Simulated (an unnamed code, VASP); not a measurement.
**Mn in VASP and in the unnamed code**

```
Mn
1.0
    14.00000    0.00000    0.00000
     0.00000   14.40000    0.00000
     0.00000    0.00000   14.80000
Mn
1
Direct
  0.50000 0.50000 0.50000
```

Alike in both runs: task single point; functional LDA; k mesh 1 × 1 × 1; occupations fermi-dirac, width 0.01 eV; collinear spin.

|  | VASP | unnamed code |
| --- | --- | --- |
| version | VASP 6.6.1 | unnamed code |
| potentials or method | VASP PAW LDA potentials, release 64 (Mn_pv), cutoff 400 eV | plane waves (420 eV) with PAW, scalar-relativistic |
| valence electrons in the cell | 13 | 15 |

```tsv
	VASP	unnamed code	unnamed code less VASP
gap on the k mesh at the Fermi level (eV)	0.36	0.50	+0.145
net moment per atom (μB)	5.00	5.00	0.000
size of the moment on the site where the two differ most (μB)	4.69	5.00	+0.310
```

LDA's correlation is that of Perdew and Zunger in VASP and of Perdew and Wang (1992) in the unnamed code. Site moments also hang on the region over which each program counts them. VASP's potentials hold 13 valence electrons a cell and the unnamed code's 15, so a difference there can come from the potentials and not from the codes.
